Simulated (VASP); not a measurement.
# Ti2Br2ClO2 (a cell with a defect) in VASP: density of states with PBE+U

Aim: the density of states of Ti2Br2ClO2 (a cell with a defect) with PBE+U.

All numbers are computed with VASP 6.6.1; they aren't measurements. Logs are shortened: lines on timing, memory, paths and dates and some standing lists are left out, and cuts for length are marked.

### Step 1. The cell of the first run

The cell holds a defect, 7 atoms: a = 3.940 Å, b = 3.692 Å, c = 9.178 Å, α = 88.61°, β = 91.79°, γ = 88.77°.

### Step 2. Density of states, PBE+U, collinear spin, antiferromagnetic start

Contents of POSCAR:

```
Ti2Br2ClO2
1.0
    3.9390310000      0.0430140000     -0.0627780000
    0.0396070000      3.6914630000      0.0455960000
   -0.1413870000      0.1115260000      9.1757870000
Ti O Br Cl
2 2 2 1
Direct
    0.2358230000      0.7733770000      0.1242920000
    0.7160050000      0.2403570000      0.9024830000
    0.2213450000      0.2614760000      0.9397530000
    0.7718320000      0.7349670000      0.0649460000
    0.2842960000      0.2181600000      0.3494020000
    0.8060630000      0.7909960000      0.6745250000
    0.7604520000      0.7731000000      0.4014690000
```

Contents of INCAR.step1:

```
PREC = Accurate
ENCUT = 520
EDIFF = 1E-7
ISMEAR = -1
SIGMA = 0.1
LREAL = F
LASPH = T
NELM = 150
ALGO = Normal
ISIF = 2
LWAVE = F
LCHARG = T
ISPIN = 2
MAGMOM = 1 -1 0 0 0 0 0
LMAXMIX = 4
LDAU = T
LDAUTYPE = 2
LDAUL = 2 -1 -1 -1
LDAUU = 2.06 0 0 0
LDAUJ = 0 0 0 0
LDAUPRINT = 1
GGA = PE
NBANDS = 42
```

Contents of KPOINTS.step1:

```
Automatic mesh
0
Gamma
  5 5 2
  0 0.5 0.5
```

Contents of INCAR.step2:

```
PREC = Accurate
ENCUT = 520
EDIFF = 1E-7
ISMEAR = -5
SIGMA = 0.1
LREAL = F
LASPH = T
NELM = 150
ALGO = Normal
ISIF = 2
LWAVE = F
LCHARG = F
ISPIN = 2
MAGMOM = 1 -1 0 0 0 0 0
LORBIT = 11
LMAXMIX = 4
LDAU = T
LDAUTYPE = 2
LDAUL = 2 -1 -1 -1
LDAUU = 2.06 0 0 0
LDAUJ = 0 0 0 0
LDAUPRINT = 1
GGA = PE
NBANDS = 42
NEDOS = 2001
ICHARG = 11
```

Contents of KPOINTS.step2:

```
regular mesh
0
Gamma
  8 8 3
```

Potentials or basis: VASP PAW PBE potentials, release 64 (Ti_sv, O, Br, Cl).

The run is started by

```bash
cat potpaw_PBE.64/Ti_sv/POTCAR potpaw_PBE.64/O/POTCAR potpaw_PBE.64/Br/POTCAR potpaw_PBE.64/Cl/POTCAR > POTCAR
cp INCAR.step1 INCAR
cp KPOINTS.step1 KPOINTS
mpirun -np 1 vasp_std > vasp.out
cp INCAR.step2 INCAR
cp KPOINTS.step2 KPOINTS
mpirun -np 1 vasp_std > vasp.out
```

OUTCAR:

```text
PREC = Accurate
   ENCUT = 520
   EDIFF = 1E-7
   ISMEAR = -5
   LREAL = F
   LASPH = T
   NELM = 150
   ISIF = 2
   ISPIN = 2
   LORBIT = 11
   GGA = PE
   ICHARG = 11

 ion  position               nearest neighbor table
   1  0.236  0.773  0.124-   4 1.90   4 2.20   3 2.44   5 2.67
   2  0.716  0.240  0.902-   3 1.99   3 2.01   4 2.36   4 2.39   6 2.73
   3  0.221  0.261  0.940-   2 1.99   2 2.01   1 2.44
   4  0.772  0.735  0.065-   1 1.90   1 2.20   2 2.36   2 2.39
   5  0.284  0.218  0.349-   7 2.49   1 2.67   7 2.71
   6  0.806  0.791  0.675-   7 2.51   2 2.73
   7  0.760  0.773  0.401-   5 2.49   6 2.51   5 2.71

  LATTYP: Found a triclinic cell.
 ALAT       =     5.3412014155
 B/A-ratio  =     0.6912222089
 C/A-ratio  =     1.8909194405
 COS(alpha) =     0.0137454023
 COS(beta)  =     0.3181476119
 COS(gamma) =     0.6754035734

  Lattice vectors:

 A1 = (   3.8994240000,  -3.6484490000,  -0.1083740000)
 A2 = (  -0.0396070000,  -3.6914630000,  -0.0455960000)
 A3 = (   4.0804180000,  -0.0685120000,  -9.2385650000)

Analysis of symmetry for initial positions (statically):
=====================================================================
 Subroutine PRICEL returns:
 Original cell was already a primitive cell.

 Routine SETGRP: Setting up the symmetry group for a
 triclinic supercell.

 Subroutine GETGRP returns: Found  1 space group operations
 (whereof  1 operations were pure point group operations)
 out of a pool of  2 trial point group operations.

The static configuration has the point symmetry C_1 .

Analysis of symmetry for dynamics (positions and initial velocities):
=====================================================================
 Subroutine PRICEL returns:
 Original cell was already a primitive cell.

 Routine SETGRP: Setting up the symmetry group for a
 triclinic supercell.

 Subroutine GETGRP returns: Found  1 space group operations
 (whereof  1 operations were pure point group operations)
 out of a pool of  2 trial point group operations.

The dynamic configuration has the point symmetry C_1 .

Analysis of structural, dynamic, and magnetic symmetry:
=====================================================================
 Subroutine PRICEL returns:
 Original cell was already a primitive cell.

 Routine SETGRP: Setting up the symmetry group for a
 triclinic supercell.

 Subroutine GETGRP returns: Found  1 space group operations
 (whereof  1 operations were pure point group operations)
 out of a pool of  2 trial point group operations.

The overall configuration has the point symmetry C_1 .

 Subroutine INISYM returns: Found  1 space group operations
 (whereof  1 operations are pure point group operations),
 and found     1 'primitive' translations

----------------------------------------------------------------------------------------

                                     Primitive cell

  volume of cell :     133.3542

  direct lattice vectors                    reciprocal lattice vectors
[... 164 lines left out ...]
  o =  0.0604  v =  0.0000  0.0000  0.0000  0.0000  0.0000  0.9787 -0.0925 -0.0915 -0.0614 -0.1467      0.0000  0.0000  0.0000  0.0000  0.0000  0.0000  0.0000  0.0000  0.0000  0.0000
  o =  0.0796  v =  0.0000  0.0000  0.0000  0.0000  0.0000  0.0301 -0.2992  0.1986  0.9249 -0.1215      0.0000  0.0000  0.0000  0.0000  0.0000  0.0000  0.0000  0.0000  0.0000  0.0000
  o =  0.0810  v = -0.9650  0.1301  0.1028  0.0981  0.1778  0.0000  0.0000  0.0000  0.0000  0.0000      0.0000  0.0000  0.0000  0.0000  0.0000  0.0000  0.0000  0.0000  0.0000  0.0000
  o =  0.0926  v = -0.0342  0.3763 -0.1728 -0.8995  0.1352  0.0000  0.0000  0.0000  0.0000  0.0000      0.0000  0.0000  0.0000  0.0000  0.0000  0.0000  0.0000  0.0000  0.0000  0.0000
  o =  0.1014  v =  0.0000  0.0000  0.0000  0.0000  0.0000 -0.1155 -0.9445 -0.1528 -0.2649  0.0308      0.0000  0.0000  0.0000  0.0000  0.0000  0.0000  0.0000  0.0000  0.0000  0.0000
  o =  0.1185  v =  0.1587  0.9138  0.1417  0.3377 -0.0755  0.0000  0.0000  0.0000  0.0000  0.0000      0.0000  0.0000  0.0000  0.0000  0.0000  0.0000  0.0000  0.0000  0.0000  0.0000
  o =  0.1690  v =  0.0000  0.0000  0.0000  0.0000  0.0000  0.0996  0.0303 -0.4714  0.2192  0.8479      0.0000  0.0000  0.0000  0.0000  0.0000  0.0000  0.0000  0.0000  0.0000  0.0000
  o =  0.1982  v =  0.1288  0.0375 -0.4920  0.2299  0.8289  0.0000  0.0000  0.0000  0.0000  0.0000      0.0000  0.0000  0.0000  0.0000  0.0000  0.0000  0.0000  0.0000  0.0000  0.0000
  o =  0.8446  v = -0.1606  0.0711 -0.8351  0.1201 -0.5072  0.0000  0.0000  0.0000  0.0000  0.0000      0.0000  0.0000  0.0000  0.0000  0.0000  0.0000  0.0000  0.0000  0.0000  0.0000

atom =   2  type =  1  l = 2

 onsite density matrix

spin component  1

  0.0586 -0.0095 -0.0025  0.0036  0.0034
 -0.0095  0.1072  0.0080 -0.0044 -0.0021
 -0.0025  0.0080  0.0538 -0.0036 -0.0608
  0.0036 -0.0044 -0.0036  0.0666  0.0013
  0.0034 -0.0021 -0.0608  0.0013  0.1414

spin component  2

  0.0743 -0.0140 -0.0083  0.0035  0.0014
 -0.0140  0.1242 -0.0384 -0.0092 -0.0270
 -0.0083 -0.0384  0.6995  0.0489  0.2478
  0.0035 -0.0092  0.0489  0.0829  0.0304
  0.0014 -0.0270  0.2478  0.0304  0.3220

 occupancies and eigenvectors

  o =  0.0221  v = -0.0052 -0.0704  0.8883  0.0530  0.4508  0.0000  0.0000  0.0000  0.0000  0.0000      0.0000  0.0000  0.0000  0.0000  0.0000  0.0000  0.0000  0.0000  0.0000  0.0000
  o =  0.0561  v =  0.9557  0.1499  0.0354 -0.2506 -0.0059  0.0000  0.0000  0.0000  0.0000  0.0000      0.0000  0.0000  0.0000  0.0000  0.0000  0.0000  0.0000  0.0000  0.0000  0.0000
  o =  0.0667  v = -0.2270 -0.1602  0.0226 -0.9595  0.0406  0.0000  0.0000  0.0000  0.0000  0.0000      0.0000  0.0000  0.0000  0.0000  0.0000  0.0000  0.0000  0.0000  0.0000  0.0000
  o =  0.0695  v =  0.0000  0.0000  0.0000  0.0000  0.0000  0.9359  0.2299  0.0436 -0.2630  0.0083      0.0000  0.0000  0.0000  0.0000  0.0000  0.0000  0.0000  0.0000  0.0000  0.0000
  o =  0.0781  v =  0.0000  0.0000  0.0000  0.0000  0.0000 -0.2230 -0.1915  0.0349 -0.9531  0.0634      0.0000  0.0000  0.0000  0.0000  0.0000  0.0000  0.0000  0.0000  0.0000  0.0000
  o =  0.1094  v =  0.1815 -0.9687 -0.0192  0.1130 -0.1246  0.0000  0.0000  0.0000  0.0000  0.0000      0.0000  0.0000  0.0000  0.0000  0.0000  0.0000  0.0000  0.0000  0.0000  0.0000
  o =  0.1250  v =  0.0000  0.0000  0.0000  0.0000  0.0000 -0.2674  0.9465  0.0105 -0.1181  0.1367      0.0000  0.0000  0.0000  0.0000  0.0000  0.0000  0.0000  0.0000  0.0000  0.0000
  o =  0.1733  v = -0.0451  0.0924  0.4570 -0.0314 -0.8829  0.0000  0.0000  0.0000  0.0000  0.0000      0.0000  0.0000  0.0000  0.0000  0.0000  0.0000  0.0000  0.0000  0.0000  0.0000
  o =  0.2005  v =  0.0000  0.0000  0.0000  0.0000  0.0000  0.0523 -0.1015 -0.4509  0.0504  0.8838      0.0000  0.0000  0.0000  0.0000  0.0000  0.0000  0.0000  0.0000  0.0000  0.0000
  o =  0.8298  v =  0.0000  0.0000  0.0000  0.0000  0.0000 -0.0074 -0.0663  0.8908  0.0771  0.4428      0.0000  0.0000  0.0000  0.0000  0.0000  0.0000  0.0000  0.0000  0.0000  0.0000

 number of electron      57.0000007 magnetization       0.0538351

 Free energy of the ion-electron system (eV)
  ---------------------------------------------------
  ext. energy  EPLUGINS =         0.00000000
  ---------------------------------------------------
  free energy    TOTEN  =       -37.18201353 eV

  energy without entropy =      -37.18201353  energy(sigma->0) =      -37.18201353

 E-fermi :   4.1466     XC(G=0):  -9.5696

 val. band max:        4.1725101535   @ k =   0.5000   0.3750   0.3333
 cond. band min:       4.1554375156   @ k =   0.1250   0.2500  -0.0000
 fundamental gap:     -0.0170726379
 Fermi energy:         4.1465810749

 spin component 1

 k-point     1 :       0.0000    0.0000    0.0000
  band No.  band energies     occupation
      1     -54.6119      1.00000
      2     -53.4227      1.00000
      3     -31.0140      1.00000
      4     -30.7505      1.00000
      5     -30.7431      1.00000
      6     -30.3442      1.00000
[... 2057 lines left out ...]
     39       9.6238      0.00000
     40      10.6665      0.00000

 [... further k-points ...]

 [bands above 40 left out]

------------------------ aborting loop because EDIFF is reached ----------------------------------------

  FORCE on cell =-STRESS in cart. coord.  units (eV):
  Direction    XX          YY          ZZ          XY          YZ          ZX
  --------------------------------------------------------------------------------------
  -------------------------------------------------------------------------------------
  Total        1.7312165      0.8035167      1.8998876      0.9187023      0.6316029      0.9069041
  in kB       20.7996164      9.6538126     22.8261068     11.0377042      7.5883619     10.8959551
  external PRESSURE =      17.7598452 kB  Pullay stress =       0.0000000 kB

 VOLUME and BASIS-vectors are now :
 -----------------------------------------------------------------------------
  energy-cutoff  :      520.00
  volume of cell :      133.35
      direct lattice vectors                 reciprocal lattice vectors
     3.939031000  0.043014000 -0.062778000     0.253962735 -0.002773607  0.003946948
     0.039607000  3.691463000  0.045596000    -0.003012194  0.270968878 -0.003339873
    -0.141387000  0.111526000  9.175787000     0.001752505 -0.001365465  0.109026078

 POSITION                                       TOTAL-FORCE (eV/Angst)
 -----------------------------------------------------------------------------------
      0.94197      2.87890      1.16094         0.466795     -0.376700     -0.122643
      2.70229      1.01872      8.24700         0.432893      0.290823     -0.576073
      0.74937      1.07956      8.62100         0.923174     -0.416583      1.208804
      3.06020      2.75355      0.58099        -1.244073      0.391297     -0.700503
      1.07909      0.85653      3.19814        -0.690556      1.410635     -1.440228
      3.11107      3.02983      6.17476        -0.390927     -0.010620      4.137777
      2.96930      2.93135      3.67130         0.502694     -1.288852     -2.507134
 -----------------------------------------------------------------------------------
    total drift:                               -0.005198      0.003625     -0.010428

  FREE ENERGIE OF THE ION-ELECTRON SYSTEM (eV)
  ---------------------------------------------------
  free  energy   TOTEN  =       -37.1820135312 eV

  energy  without entropy=      -37.1820135312  energy(sigma->0) =      -37.18201353

 total charge

# of ion       s       p       d       tot
------------------------------------------
    1        2.140   6.100   1.748   9.988
    2        2.145   6.116   1.727   9.988
    3        1.563   3.437   0.000   5.000
    4        1.562   3.448   0.000   5.010
    5        1.652   3.113   0.053   4.818
    6        1.633   3.205   0.028   4.867
    7        1.649   3.430   0.000   5.079
--------------------------------------------------
tot         12.345  28.849   3.556  44.750

 magnetization (x)

# of ion       s       p       d       tot
------------------------------------------
    1        0.007   0.005   0.900   0.912
    2       -0.007  -0.005  -0.886  -0.898
    3        0.001   0.029   0.000   0.031
    4       -0.001  -0.030   0.000  -0.031
    5       -0.000  -0.008   0.002  -0.006
    6       -0.000   0.015  -0.001   0.014
    7        0.000   0.017   0.000   0.018
--------------------------------------------------
tot          0.000   0.024   0.015   0.039
```

Wall time 10 min (1 thread of Intel Xeon 6975P-C (Granite Rapids), shared host); peak memory 0.85 GiB.

Results:

```yaml
Net_moment: 0.05 μB per cell
Site_moments: Ti +0.91, -0.90; O +0.03, -0.03; Br -0.01, +0.01; Cl +0.02 μB
Valence_electrons_inside_the_program's_atomic_spheres: Ti 9.99; O 5.00, 5.01; Br 4.82, 4.87; Cl 5.08
```

Eigenvalues of the final occupation matrices:
```csv
site,spin,trace,eigenvalues
site 1 d,1,1.33,0.08 0.09 0.12 0.20 0.84
site 1 d,2,0.43,0.02 0.06 0.08 0.10 0.17
site 2 d,1,0.43,0.02 0.06 0.07 0.11 0.17
site 2 d,2,1.30,0.07 0.08 0.12 0.20 0.83
```

Caveat: tetrahedron occupations give inexact forces and stress in metals.
